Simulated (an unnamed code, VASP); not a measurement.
## B3N2 in VASP and in the unnamed code

```
B N
1.0
     2.89765    0.00000    0.00000
    -1.44883    2.50944    0.00000
     0.00000    0.00000    4.50828
B N
3 2
Direct
  0.00000 0.00000 0.00000
  0.33333 0.66667 0.64500
  0.66667 0.33333 0.35500
  0.33333 0.66667 0.24500
  0.66667 0.33333 0.75500
```

Alike in both runs: task single point; functional PBE; k mesh 6 × 6 × 4; occupations gaussian, width 0.1 eV; no spin polarisation.

```csv
,VASP,unnamed code
version,VASP 6.6.1,unnamed code
potentials or method,"VASP PAW PBE potentials, release 64 (B, N)","scalar-relativistic, plane waves, PAW"
plane-wave cutoff (eV),520,420
valence electrons in the cell,19,19
```

The unnamed code gave:

| Quantity | Value |
| --- | --- |
| gap on the k mesh at the Fermi level (eV) | none |
| pressure (GPa) | 14.1 |
| traceless stress, the component that is largest in VASP (GPa) | 7.62 |
| rms of the force components (eV/Å) | 0.996 |

Problem. Estimate VASP's values.

Solution. gap on the k mesh at the Fermi level (eV): none; pressure (GPa): 13.8; traceless stress, the component that is largest in VASP (GPa): 7.67; rms of the force components (eV/Å): 0.993.

Atom by atom the forces differ by 0.005 eV/Å (rms over components). A gap of «none» marks a metal or a gap that the smearing closes.

The k mesh is coarse, so the values compare programs but aren't converged.

Time and hardware:

|  | VASP | unnamed code |
| --- | --- | --- |
| wall time | not given | 0.91 s |
| run on | 1 core | 1 thread |
| processor | Intel Xeon 6975P-C (Granite Rapids) | Arm Neoverse V1 |
| launch command | `mpirun -np 1 vasp_std > vasp.out` | `dft run input.yaml --threads 1 --pin off --max-ram 2560MiB --backend cpu --events-out ev --progress --plain --runs-dir out` |

Each time is that of a single run on a shared host, so it is rough. A run may also have computed things that aren't shown. The unnamed code was a development build. These times show the scale of the cost.
